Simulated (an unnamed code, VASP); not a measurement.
## Two plane-wave programs on SrVO3

```
Sr V O
1.0
     3.80571    0.00000    0.00000
     0.00000    3.80571    0.00000
     0.00000    0.00000    3.80571
Sr V O
1 1 3
Direct
  0.50000 0.50000 0.50000
  0.00000 0.00000 0.00000
  0.50000 0.00000 0.00000
  0.00000 0.50000 0.00000
  0.00000 0.00000 0.50000
```

Alike in both runs: task single point; functional PBE; k mesh 8 × 8 × 8; occupations gaussian, width 0.05 eV; no spin polarisation.

|  | VASP | unnamed code |
| --- | --- | --- |
| version | VASP 6.6.1 | unnamed code |
| potentials or method | VASP PAW PBE potentials, release 64 (Sr_sv, V_sv, O_h) | scalar-relativistic, plane waves, PAW |
| plane-wave cutoff (eV) | 1340 | 420 |
| valence electrons in the cell | 41 | 41 |

The unnamed code gave:

```
gap on the k mesh at the Fermi level (eV) : none
pressure (GPa)                            : 8.1
```

Problem. Which values does VASP return?

Solution. gap on the k mesh at the Fermi level (eV): none; pressure (GPa): 8.8.

A gap of «none» marks a metal or a gap that the smearing closes. The functional is the same, so the differences come from potentials, cutoffs and numerics.

Time and hardware:

|  | VASP | unnamed code |
| --- | --- | --- |
| wall time | not given | 5.6 s |
| run on | 1 core | 1 thread |
| processor | Intel Xeon Platinum 8259CL (Skylake/Cascade Lake) | Arm Neoverse N1 |
| launch command | `mpirun -np 1 vasp_std > vasp.out` | `dft run input.yaml --threads 1 --pin off --max-ram 2560MiB --backend cpu --events-out ev --progress --plain --runs-dir out` |

Each time is that of a single run on a host shared with other jobs, which can slow it. A time includes anything else that the run computed. The unnamed code was a development build. These times show the scale of the cost.
